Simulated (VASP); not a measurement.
# CuO (C2/c) in VASP: relaxation of the atoms with PBE+U

Aim: the relaxation of the atoms of CuO with PBE+U.

Everything below comes from runs of VASP 6.6.1. Logs are shortened: lines on timing, memory, paths and dates and some standing lists are left out, and cuts for length are marked.

## Step 1: The cell of the first run

Symmetry: C2/c, No. 15, monoclinic system. The conventional cell has a = 4.684 Å, b = 3.423 Å, c = 5.129 Å, α = 90.00°, β = 99.54°, γ = 90.00°. Cu (site symmetry -1) has 4 O at 1.95 to 1.96 Å within 2.6 Å. O (site symmetry 2) has 6 Cu at 1.95 to 2.78 Å and 6 O at 2.62 to 2.90 Å within 3.0 Å.

## Step 2: Relaxation of the atoms, PBE+U, collinear spin

Input file INCAR:

```
ALGO = Normal
EDIFF = 1E-7
EDIFFG = -0.003
ENCUT = 520
GGA = PE
GGA_COMPAT = False
IBRION = 2
ISIF = 2
ISMEAR = 0
ISPIN = 2
KPAR = 4
LASPH = True
LCHARG = False
LDAU = True
LDAUJ = 0 0
LDAUL = 2 -1
LDAUPRINT = 1
LDAUTYPE = 2
LDAUU = 4 0
LMAXMIX = 4
LORBIT = 11
LREAL = False
LWAVE = False
MAGMOM = 1 1 0 0
NELM = 200
NELMIN = 4
NSW = 80
NUPDOWN = 2.0
PREC = Accurate
SIGMA = 0.01
```

Input file KPOINTS:

```
k-points
0
Gamma
  8 8 5
```

Input file POSCAR:

```
CuO
1.0
    2.3420000000     -1.7115000000      0.0000000000
    2.3420000000      1.7115000000      0.0000000000
   -0.8500605740      0.0000000000      5.0580666287
Cu O
2 2
Direct
    0.0000000000      0.5000000000      0.0000000000
    0.5000000000      0.0000000000      0.5000000000
    0.5816000000      0.4184000000      0.2500000000
    0.4184000000      0.5816000000      0.7500000000
```

Potentials or basis: VASP PAW PBE potentials, release 64 (Cu, O).

On the command line:

```bash
$ cat potpaw_PBE.64/Cu/POTCAR potpaw_PBE.64/O/POTCAR > POTCAR
$ mpirun -np 4 vasp_std > vasp.out
```

OUTCAR:

```text
EDIFF = 1E-7
   EDIFFG = -0.003
   ENCUT = 520
   GGA = PE
   IBRION = 2
   ISIF = 2
   ISMEAR = 0
   ISPIN = 2
   LASPH = True
   LORBIT = 11
   LREAL = False
   NELM = 200
   NELMIN = 4
   NSW = 80
   NUPDOWN = 2.0
   PREC = Accurate

 ion  position               nearest neighbor table
   1  0.000  0.500  0.000-   3 1.95   4 1.95   4 1.96   3 1.96
   2  0.500  0.000  0.500-   4 1.95   3 1.95   4 1.96   3 1.96
   3  0.582  0.418  0.250-   2 1.95   1 1.95   2 1.96   1 1.96
   4  0.418  0.582  0.750-   1 1.95   2 1.95   2 1.96   1 1.96

  LATTYP: Found a base centered monoclinic cell.
 ALAT       =     4.6840000000
 B/A-ratio  =     0.7307856533
 C/A-ratio  =     1.0950042699
 COS(beta)  =    -0.1657361228

  Lattice vectors:

 A1 = (   2.3420000000,  -1.7115000000,   0.0000000000)
 A2 = (   2.3420000000,   1.7115000000,   0.0000000000)
 A3 = (  -0.8500605740,   0.0000000000,   5.0580666287)

Analysis of symmetry for initial positions (statically):
=====================================================================
 Subroutine PRICEL returns:
 Original cell was already a primitive cell.

 Routine SETGRP: Setting up the symmetry group for a
 base centered monoclinic supercell.

 Subroutine GETGRP returns: Found  4 space group operations
 (whereof  2 operations were pure point group operations)
 out of a pool of  4 trial point group operations.

The static configuration has the point symmetry S_2 .
 The point group associated with its full space group is C_2h.

Analysis of symmetry for dynamics (positions and initial velocities):
=====================================================================
 Subroutine PRICEL returns:
 Original cell was already a primitive cell.

 Routine SETGRP: Setting up the symmetry group for a
 base centered monoclinic supercell.

 Subroutine GETGRP returns: Found  4 space group operations
 (whereof  2 operations were pure point group operations)
 out of a pool of  4 trial point group operations.

The dynamic configuration has the point symmetry S_2 .
 The point group associated with its full space group is C_2h.

Analysis of structural, dynamic, and magnetic symmetry:
=====================================================================
 Subroutine PRICEL returns:
 Original cell was already a primitive cell.

 Routine SETGRP: Setting up the symmetry group for a
 base centered monoclinic supercell.

 Subroutine GETGRP returns: Found  4 space group operations
 (whereof  2 operations were pure point group operations)
 out of a pool of  4 trial point group operations.

The overall configuration has the point symmetry S_2 .
 The point group associated with its full space group is C_2h.

 Subroutine INISYM returns: Found  4 space group operations
 (whereof  2 operations are pure point group operations),
 and found     1 'primitive' translations

----------------------------------------------------------------------------------------

                                     Primitive cell

  volume of cell :      40.5488

  direct lattice vectors                    reciprocal lattice vectors
     2.342000000 -1.711500000  0.000000000     0.213492741 -0.292141396  0.035879670
     2.342000000  1.711500000  0.000000000     0.213492741  0.292141396  0.035879670
    -0.850060574  0.000000000  5.058066629     0.000000000  0.000000000  0.197703999

  length of vectors
[... 135 lines left out ...]
  ---------------------------------------------------
  ext. energy  EPLUGINS =         0.00000000
  ---------------------------------------------------
  free energy    TOTEN  =       -17.11814806 eV

  energy without entropy =      -17.11814806  energy(sigma->0) =      -17.11814806

------------------------ aborting loop because EDIFF is reached ----------------------------------------

  FORCE on cell =-STRESS in cart. coord.  units (eV):
  Direction    XX          YY          ZZ          XY          YZ          ZX
  --------------------------------------------------------------------------------------
  -------------------------------------------------------------------------------------
  Total        1.0225388      1.3493790      1.2781758      0.0000000      0.0000000      0.1062668
  in kB       40.4028548     53.3170598     50.5036598      0.0000000      0.0000000      4.1988440
  external PRESSURE =      48.0745248 kB  Pullay stress =       0.0000000 kB
[... 133 lines left out ...]
  FREE ENERGIE OF THE ION-ELECTRON SYSTEM (eV)
  ---------------------------------------------------
  free  energy   TOTEN  =       -17.1186391303 eV

  energy  without entropy=      -17.1186391303  energy(sigma->0) =      -17.11863913

atom =   1  type =  1  l = 2

 onsite density matrix

spin component  1

  0.9642 -0.0000  0.0077 -0.0060  0.0016
 -0.0000  0.9905 -0.0003 -0.0246  0.0083
  0.0077 -0.0003  0.9746  0.0007 -0.0012
 -0.0060 -0.0246  0.0007  1.0062 -0.0108
  0.0016  0.0083 -0.0012 -0.0108  0.9774

spin component  2

  0.9490 -0.0396  0.0109  0.0476 -0.0155
 -0.0396  0.7909  0.0053  0.2487 -0.0796
  0.0109  0.0053  0.9695 -0.0070  0.0007
  0.0476  0.2487 -0.0070  0.6133  0.1137
 -0.0155 -0.0796  0.0007  0.1137  0.9292

 occupancies and eigenvectors

  o =  0.3940  v =  0.0000  0.0000  0.0000  0.0000  0.0000 -0.1143 -0.5540  0.0172  0.7848 -0.2525      0.0000  0.0000  0.0000  0.0000  0.0000  0.0000  0.0000  0.0000  0.0000  0.0000
  o =  0.9497  v =  0.0000  0.0000  0.0000  0.0000  0.0000  0.8506  0.1707 -0.4329  0.2184 -0.1101      0.0000  0.0000  0.0000  0.0000  0.0000  0.0000  0.0000  0.0000  0.0000  0.0000
  o =  0.9589  v =  0.8647  0.1572 -0.4351  0.1834 -0.0686  0.0000  0.0000  0.0000  0.0000  0.0000      0.0000  0.0000  0.0000  0.0000  0.0000  0.0000  0.0000  0.0000  0.0000  0.0000
  o =  0.9657  v =  0.0000  0.0000  0.0000  0.0000  0.0000  0.0990  0.0142  0.1253  0.3219  0.9331      0.0000  0.0000  0.0000  0.0000  0.0000  0.0000  0.0000  0.0000  0.0000  0.0000
  o =  0.9670  v =  0.0000  0.0000  0.0000  0.0000  0.0000 -0.1447  0.7902  0.3129  0.4658 -0.1994      0.0000  0.0000  0.0000  0.0000  0.0000  0.0000  0.0000  0.0000  0.0000  0.0000
  o =  0.9729  v =  0.0838 -0.7529 -0.3292 -0.5588 -0.0745  0.0000  0.0000  0.0000  0.0000  0.0000      0.0000  0.0000  0.0000  0.0000  0.0000  0.0000  0.0000  0.0000  0.0000  0.0000
  o =  0.9737  v =  0.1176 -0.2309  0.0687  0.1616  0.9498  0.0000  0.0000  0.0000  0.0000  0.0000      0.0000  0.0000  0.0000  0.0000  0.0000  0.0000  0.0000  0.0000  0.0000  0.0000
  o =  0.9755  v =  0.0000  0.0000  0.0000  0.0000  0.0000  0.4823 -0.1982  0.8359 -0.1256 -0.1170      0.0000  0.0000  0.0000  0.0000  0.0000  0.0000  0.0000  0.0000  0.0000  0.0000
  o =  0.9791  v =  0.4746 -0.1900  0.8352 -0.1462 -0.1404  0.0000  0.0000  0.0000  0.0000  0.0000      0.0000  0.0000  0.0000  0.0000  0.0000  0.0000  0.0000  0.0000  0.0000  0.0000
  o =  1.0283  v = -0.0788 -0.5649  0.0088  0.7789 -0.2607  0.0000  0.0000  0.0000  0.0000  0.0000      0.0000  0.0000  0.0000  0.0000  0.0000  0.0000  0.0000  0.0000  0.0000  0.0000

atom =   2  type =  1  l = 2

 onsite density matrix

spin component  1

  0.9642 -0.0000 -0.0077  0.0060 -0.0016
 -0.0000  0.9905  0.0003  0.0246 -0.0083
 -0.0077  0.0003  0.9746  0.0007 -0.0012
  0.0060  0.0246  0.0007  1.0062 -0.0108
 -0.0016 -0.0083 -0.0012 -0.0108  0.9774

spin component  2

  0.9490 -0.0396 -0.0109 -0.0476  0.0155
 -0.0396  0.7909 -0.0053 -0.2487  0.0796
 -0.0109 -0.0053  0.9695 -0.0070  0.0007
 -0.0476 -0.2487 -0.0070  0.6133  0.1137
  0.0155  0.0796  0.0007  0.1137  0.9292

 occupancies and eigenvectors

  o =  0.3940  v =  0.0000  0.0000  0.0000  0.0000  0.0000  0.1143  0.5540  0.0172  0.7848 -0.2525      0.0000  0.0000  0.0000  0.0000  0.0000  0.0000  0.0000  0.0000  0.0000  0.0000
  o =  0.9497  v =  0.0000  0.0000  0.0000  0.0000  0.0000 -0.8506 -0.1707 -0.4329  0.2184 -0.1101      0.0000  0.0000  0.0000  0.0000  0.0000  0.0000  0.0000  0.0000  0.0000  0.0000
  o =  0.9589  v =  0.8647  0.1572  0.4351 -0.1834  0.0686  0.0000  0.0000  0.0000  0.0000  0.0000      0.0000  0.0000  0.0000  0.0000  0.0000  0.0000  0.0000  0.0000  0.0000  0.0000
  o =  0.9657  v =  0.0000  0.0000  0.0000  0.0000  0.0000 -0.0990 -0.0142  0.1253  0.3219  0.9331      0.0000  0.0000  0.0000  0.0000  0.0000  0.0000  0.0000  0.0000  0.0000  0.0000
  o =  0.9670  v =  0.0000  0.0000  0.0000  0.0000  0.0000  0.1447 -0.7902  0.3129  0.4658 -0.1994      0.0000  0.0000  0.0000  0.0000  0.0000  0.0000  0.0000  0.0000  0.0000  0.0000
  o =  0.9729  v = -0.0838  0.7529 -0.3292 -0.5588 -0.0745  0.0000  0.0000  0.0000  0.0000  0.0000      0.0000  0.0000  0.0000  0.0000  0.0000  0.0000  0.0000  0.0000  0.0000  0.0000
  o =  0.9737  v = -0.1176  0.2309  0.0687  0.1616  0.9498  0.0000  0.0000  0.0000  0.0000  0.0000      0.0000  0.0000  0.0000  0.0000  0.0000  0.0000  0.0000  0.0000  0.0000  0.0000
  o =  0.9755  v =  0.0000  0.0000  0.0000  0.0000  0.0000 -0.4823  0.1982  0.8359 -0.1256 -0.1170      0.0000  0.0000  0.0000  0.0000  0.0000  0.0000  0.0000  0.0000  0.0000  0.0000
  o =  0.9791  v =  0.4746 -0.1900 -0.8352  0.1462  0.1404  0.0000  0.0000  0.0000  0.0000  0.0000      0.0000  0.0000  0.0000  0.0000  0.0000  0.0000  0.0000  0.0000  0.0000  0.0000
  o =  1.0283  v =  0.0788  0.5649  0.0088  0.7789 -0.2607  0.0000  0.0000  0.0000  0.0000  0.0000      0.0000  0.0000  0.0000  0.0000  0.0000  0.0000  0.0000  0.0000  0.0000  0.0000

--------------------------------------- Ionic step        5  -------------------------------------------

 number of electron      34.0000003 magnetization       2.0000001

 Free energy of the ion-electron system (eV)
  ---------------------------------------------------
  ext. energy  EPLUGINS =         0.00000000
  ---------------------------------------------------
  free energy    TOTEN  =       -17.11874413 eV

  energy without entropy =      -17.11874413  energy(sigma->0) =      -17.11874413

 E-fermi :   4.1430     XC(G=0): -11.8610

 val. band max:        5.4817932386   @ k =   0.5000   0.5000   0.0000
 cond. band min:       5.4835302329   @ k =  -0.3750   0.3750   0.0000
 fundamental gap:      0.0017369943
 Fermi energy:         5.5997638422

 spin component 1

 k-point     1 :       0.0000    0.0000    0.0000
  band No.  band energies     occupation
      1     -14.2112      1.00000
      2     -12.8484      1.00000
      3      -2.8537      1.00000
      4      -1.7268      1.00000
      5      -1.3245      1.00000
      6       0.3748      1.00000
[... 1226 lines left out ...]
  FREE ENERGIE OF THE ION-ELECTRON SYSTEM (eV)
  ---------------------------------------------------
  free  energy   TOTEN  =       -17.1187441313 eV

  energy  without entropy=      -17.1187441313  energy(sigma->0) =      -17.11874413

 reached required accuracy - stopping structural energy minimisation

 total charge

# of ion       s       p       d       tot
------------------------------------------
    1        0.378   0.392   9.144   9.914
    2        0.378   0.392   9.144   9.914
    3        1.557   3.441   0.000   4.999
    4        1.557   3.441   0.000   4.999
--------------------------------------------------
tot          3.872   7.666  18.288  29.826

 magnetization (x)

# of ion       s       p       d       tot
------------------------------------------
    1       -0.003   0.003   0.661   0.661
    2       -0.003   0.003   0.661   0.661
    3        0.020   0.279   0.000   0.299
    4        0.020   0.279   0.000   0.299
--------------------------------------------------
tot          0.033   0.565   1.322   1.920
```

Run time: 2 min. Hardware: 4 MPI ranks of Intel Xeon Platinum 8488C (Sapphire Rapids), shared host; peak memory 0.27 GiB.

Results:

- Free energy: -17.1187 eV
- Energy gained by relaxing: 0.1 meV/atom
- Ionic steps: 5
- Pressure after relaxing: 5.2 GPa
- Net moment: 2.00 μB per cell
- Site moments: Cu +0.66; O +0.30 μB
- Valence electrons inside the program's atomic spheres: Cu 9.91; O 5.00

The path:
```csv
step,energy change (eV),largest force (eV/Å),pressure (GPa)
1,0.0000,0.0544,4.81
2,-0.0003,0.0404,4.89
3,-0.0005,0.0192,5.00
4,-0.0005,0.0232,5.25
5,-0.0006,0.0019,5.16
```

Final structure:
```yaml
crystal:
  lattice:
    - [2.34200, -1.71150, 0.00000]
    - [2.34200, 1.71150, 0.00000]
    - [-0.85006, 0.00000, 5.05807]
  atoms:
    - { symbol: Cu, position: [0.00000, 0.50000, 0.00000] }
    - { symbol: Cu, position: [0.50000, 0.00000, 0.50000] }
    - { symbol: O, position: [0.57845, 0.42155, 0.25000] }
    - { symbol: O, position: [0.42155, 0.57845, 0.75000] }
```

Eigenvalues of the final occupation matrices:
```csv
site,spin,trace,eigenvalues
site 1 d,1,4.91,0.96 0.97 0.97 0.98 1.03
site 1 d,2,4.25,0.39 0.95 0.97 0.97 0.98
site 2 d,1,4.91,0.96 0.97 0.97 0.98 1.03
site 2 d,2,4.25,0.39 0.95 0.97 0.97 0.98
```

Caveat: the total moment is fixed, so each spin has its own Fermi level and the state may be an excited one.
